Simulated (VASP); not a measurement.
# HfO2 (Fm-3m) in VASP: notebook, part 2 of 2

VASP 6.6.1. Earlier steps stand in the parts before.

## Step 3: Single point, PBE

This run uses another cell than the first one, of 10.54 Å³/atom.

The input, INCAR:

```
PREC     = Accurate       # precision mode
ENCUT    = 600            # plane-wave cutoff, eV
EDIFF    = 1E-6           # SCF threshold, eV
ISMEAR   = 0              # smearing method
SIGMA    = 0.05           # smearing width, eV
LREAL    = False          # projectors in reciprocal space
LASPH    = True           # aspherical terms in the spheres
NELM     = 120            # most SCF steps
ALGO     = Normal         # electronic algorithm
ISIF     = 2              # what is computed and relaxed
LWAVE    = False          # write WAVECAR
LCHARG   = False          # write CHGCAR
GGA      = PE             # functional
NBANDS   = 18             # bands
GGA_COMPAT= False
```

The input, KPOINTS:

```
Automatic mesh
0
Gamma
  6 6 6
```

The input, POSCAR:

```
HfO2
1.0
    0.0000000000      2.5095106801      2.5095106801
    2.5095106801      0.0000000000      2.5095106801
    2.5095106801      2.5095106801      0.0000000000
Hf O
1 2
Direct
    0.0000000000      0.0000000000      0.0000000000
    0.2500000000      0.2500000000      0.2500000000
    0.7500000000      0.7500000000      0.7500000000
```

Potentials or basis: VASP PAW PBE potentials, release 64 (Hf_pv, O).

Started as:

```console
cat potpaw_PBE.64/Hf_pv/POTCAR potpaw_PBE.64/O/POTCAR > POTCAR
mpirun -np 1 vasp_std > vasp.out
```

OUTCAR:

```text
PREC = Accurate
   ENCUT = 600
   EDIFF = 1E-6
   ISMEAR = 0
   LREAL = False
   LASPH = True
   NELM = 120
   ISIF = 2
   GGA = PE

 ion  position               nearest neighbor table
   1  0.000  0.000  0.000-   3 2.17   3 2.17   3 2.17   2 2.17   3 2.17   2 2.17   2 2.17   2 2.17

   2  0.250  0.250  0.250-   1 2.17   1 2.17   1 2.17   1 2.17
   3  0.750  0.750  0.750-   1 2.17   1 2.17   1 2.17   1 2.17

  LATTYP: Found a face centered cubic cell.
 ALAT       =     5.0190213602

  Lattice vectors:

 A1 = (   0.0000000000,   2.5095106801,   2.5095106801)
 A2 = (   2.5095106801,   0.0000000000,   2.5095106801)
 A3 = (   2.5095106801,   2.5095106801,   0.0000000000)

Analysis of symmetry for initial positions (statically):
=====================================================================
 Subroutine PRICEL returns:
 Original cell was already a primitive cell.

 Routine SETGRP: Setting up the symmetry group for a
 face centered cubic supercell.

 Subroutine GETGRP returns: Found 48 space group operations
 (whereof 48 operations were pure point group operations)
 out of a pool of 48 trial point group operations.

The static configuration has the point symmetry O_h .

Analysis of symmetry for dynamics (positions and initial velocities):
=====================================================================
 Subroutine PRICEL returns:
 Original cell was already a primitive cell.

 Routine SETGRP: Setting up the symmetry group for a
 face centered cubic supercell.

 Subroutine GETGRP returns: Found 48 space group operations
 (whereof 48 operations were pure point group operations)
 out of a pool of 48 trial point group operations.

The dynamic configuration has the point symmetry O_h .

 Subroutine INISYM returns: Found 48 space group operations
 (whereof 48 operations are pure point group operations),
 and found     1 'primitive' translations

----------------------------------------------------------------------------------------

                                     Primitive cell

  volume of cell :      31.6080

  direct lattice vectors                    reciprocal lattice vectors
     0.000000000  2.509510680  2.509510680    -0.199242029  0.199242029  0.199242029
     2.509510680  0.000000000  2.509510680     0.199242029 -0.199242029  0.199242029
     2.509510680  2.509510680  0.000000000     0.199242029  0.199242029 -0.199242029

  length of vectors
     3.548984039  3.548984039  3.548984039     0.345097317  0.345097317  0.345097317

  position of ions in fractional coordinates (direct lattice)
     0.000000000  0.000000000  0.000000000
     0.250000000  0.250000000  0.250000000
     0.750000000  0.750000000  0.750000000

  ion indices of the primitive-cell ions
   primitive index   ion index
                 1           1
                 2           2
                 3           3

----------------------------------------------------------------------------------------

 KPOINTS: Automatic mesh

Automatic generation of k-mesh.
 Grid dimensions read from file:
 generate k-points for:    6    6    6

 Generating k-lattice:

  Cartesian coordinates                     Fractional coordinates (reciprocal lattice)
    -0.033207005  0.033207005  0.033207005     0.166666667  0.000000000  0.000000000
     0.033207005 -0.033207005  0.033207005     0.000000000  0.166666667  0.000000000
     0.033207005  0.033207005 -0.033207005     0.000000000  0.000000000  0.166666667

  Length of vectors
     0.057516220  0.057516220  0.057516220

  Shift w.r.t. Gamma in fractional coordinates (k-lattice)
     0.000000000  0.000000000  0.000000000

 Subroutine IBZKPT returns following result:
 ===========================================

 Found     16 irreducible k-points:

 Following reciprocal coordinates:
            Coordinates               Weight
  0.000000  0.000000  0.000000      1.000000
  0.166667  0.000000  0.000000      8.000000
  0.333333  0.000000  0.000000      8.000000
  0.500000  0.000000  0.000000      4.000000
  0.166667  0.166667  0.000000      6.000000
  0.333333  0.166667  0.000000     24.000000
[... 8 lines left out ...]
 -0.333333  0.333333  0.166667     24.000000
 -0.333333  0.500000  0.166667     12.000000
   k-points           NKPTS =     16   k-points in BZ     NKDIM =     16   number of bands    NBANDS=     18
   number of dos      NEDOS =    301   number of ions     NIONS =      3
   total plane-waves  NPLWV =  21952
   dimension x,y,z NGX =    28 NGY =   28 NGZ =   28
   dimension x,y,z NGXF=    56 NGYF=   56 NGZF=   56
   ions per type =               1   2
   NGX,Y,Z   is equivalent  to a cutoff of  13.12, 13.12, 13.12 a.u.
   NGXF,Y,Z  is equivalent  to a cutoff of  26.23, 26.23, 26.23 a.u.
 SYSTEM =  unknown system
   PREC   = accura    normal or accurate (medium, high low for compatibility)
   ISTART =      0    job   : 0-new  1-cont  2-samecut
   ICHARG =      2    charge: 1-file 2-atom 10-const
   ISPIN  =      1    spin polarized calculation?
   LNONCOLLINEAR =      F non collinear calculations
   LSORBIT =      F    spin-orbit coupling
   LASPH  =      T    aspherical Exc in radial PAW
   ENCUT  =  600.0 eV  44.10 Ry    6.64 a.u.   7.09  7.09  7.09*2*pi/ulx,y,z
   NELM   =    120;   NELMIN=  2; NELMDL= -5     # of ELM steps
   EDIFF  = 0.1E-05   stopping-criterion for ELM
   LREAL  =      F    real-space projection
   EDIFFG = 0.1E-04   stopping-criterion for IOM
   NSW    =      0    number of steps for IOM
   IBRION =     -1    ionic relax: 0-MD 1-quasi-New 2-CG
   NFREE  =      0    steps in history (QN), initial steepest desc. (CG)
   ISIF   =      2    stress and relaxation
   ISYM   =      2    0-nonsym 1-usesym 2-fastsym
   POTIM  = 0.5000    time-step for ionic-motion
   TEBEG  =    0.0;   TEEND  =   0.0 temperature during run
   PSTRESS=    0.0 pullay stress
   NELECT =      22.0000    total number of electrons
   NUPDOWN=      -1.0000    fix difference up-down
   EMIN   =  10.00;   EMAX   =-10.00  energy-range for DOS
   EFERMI =   0.00;   METHOD = LEGACY
   ISMEAR =     0;   SIGMA  =   0.05  broadening in eV -4-tet -1-fermi 0-gaus
   EFERMI_NEDOS =   21; number of points for ismear=-14 and -15
   IALGO  =     38    algorithm
   IMIX   =      4    mixing-type and parameters
     AMIX     =   0.40;   BMIX     =  1.00
     AMIX_MAG =   1.60;   BMIX_MAG =  1.00
  volume/ion in A,a.u.               =      10.54        71.10
  Fermi-wavevector in a.u.,A,eV,Ry     =   1.450831  2.741672 28.639028  2.104909
  Thomas-Fermi vector in A             =   2.568397
   LORBIT       =      0    0 simple, 1 ext, 2 COOP (PROOUT), +10 PAW based schemes
   GGA     = PE    functional components
   LHFCALC =     F    Hartree Fock is set to
   AEXX    =    0.0000 exact exchange contribution
   IVDW    =     0    specifies the selected vdW correction
   LEPSILON=     F    determine dielectric tensor
   LRPA    =     F    only Hartree local field effects (RPA)
 non-spin polarized calculation
 Gauss-broadening in eV      SIGMA  =   0.05
  energy-cutoff  :      600.00
  volume of cell :       31.61
 maximum number of plane-waves:      1067
   NGX = 15   NGY = 15   NGZ = 15

 number of electron      21.9999997 magnetization

 Free energy of the ion-electron system (eV)
  ---------------------------------------------------
  ext. energy  EPLUGINS =         0.00000000
  ---------------------------------------------------
  free energy    TOTEN  =       -30.22586913 eV

  energy without entropy =      -30.22586913  energy(sigma->0) =      -30.22586913

 E-fermi :   4.8686     XC(G=0): -12.0015

 val. band max:        4.5397594694   @ k =   0.5000   0.5000   0.0000
 cond. band min:       8.4248587124   @ k =   0.5000   0.5000   0.0000
 fundamental gap:      3.8850992429
 Fermi energy:         4.8686024657

 k-point     1 :       0.0000    0.0000    0.0000
  band No.  band energies     occupation
      1     -25.0067      2.00000
      2     -25.0067      2.00000
      3     -25.0067      2.00000
      4     -14.3831      2.00000
      5     -11.1971      2.00000
      6      -0.9918      2.00000
[... 10 lines left out ...]
     17      15.3506      0.00000
     18      18.2238      0.00000
[... 295 lines left out ...]
 k-point    16 :      -0.3333    0.5000    0.1667
  band No.  band energies     occupation
      1     -25.4406      2.00000
      2     -25.2476      2.00000
      3     -25.1494      2.00000
      4     -12.4334      2.00000
      5     -12.1729      2.00000
      6      -1.4954      2.00000
[... 10 lines left out ...]
     17      17.8774      0.00000
     18      18.1861      0.00000

------------------------ aborting loop because EDIFF is reached ----------------------------------------

  FORCE on cell =-STRESS in cart. coord.  units (eV):
  Direction    XX          YY          ZZ          XY          YZ          ZX
  --------------------------------------------------------------------------------------
  -------------------------------------------------------------------------------------
  Total        1.6406409      1.6406409      1.6406409      0.0000000      0.0000000      0.0000000
  in kB       83.1623933     83.1623933     83.1623933      0.0000000      0.0000000      0.0000000
  external PRESSURE =      83.1623933 kB  Pullay stress =       0.0000000 kB

 VOLUME and BASIS-vectors are now :
 -----------------------------------------------------------------------------
  energy-cutoff  :      600.00
  volume of cell :       31.61
      direct lattice vectors                 reciprocal lattice vectors
     0.000000000  2.509510680  2.509510680    -0.199242029  0.199242029  0.199242029
     2.509510680  0.000000000  2.509510680     0.199242029 -0.199242029  0.199242029
     2.509510680  2.509510680  0.000000000     0.199242029  0.199242029 -0.199242029

 POSITION                                       TOTAL-FORCE (eV/Angst)
 -----------------------------------------------------------------------------------
      0.00000      0.00000      0.00000        -0.000000      0.000000      0.000000
      1.25476      1.25476      1.25476        -0.000000     -0.000000      0.000000
      3.76427      3.76427      3.76427         0.000000      0.000000     -0.000000
 -----------------------------------------------------------------------------------
    total drift:                                0.000000      0.000000      0.000000

  FREE ENERGIE OF THE ION-ELECTRON SYSTEM (eV)
  ---------------------------------------------------
  free  energy   TOTEN  =       -30.2258691347 eV

  energy  without entropy=      -30.2258691347  energy(sigma->0) =      -30.22586913
```

Run time: 12 s. Hardware: 1 thread of Intel Xeon 8481C, shared host; peak memory 0.16 GiB.

Results:

* Free energy: -30.2259 eV
* Pressure: 8.3 GPa
* Band gap on the k mesh: 3.89 eV

Levels at points of the mesh, in eV from the valence-band top:
```tsv
k point	band 9	band 10	band 11	band 12	band 13	band 14
(0.00, 0.00, 0.00)	-0.62	-0.62	-0.62	3.96	3.96	6.08
(0.50, 0.00, 0.00)	-2.79	-1.87	-1.87	4.72	4.72	7.28
(0.50, 0.50, 0.00)	-1.58	-1.58	0.00	3.89	5.67	6.92
```

Caveat: the cell stands under pressure; spin-orbit coupling is left out, which moves the levels of the heavy elements. A k mesh can miss the band edges.
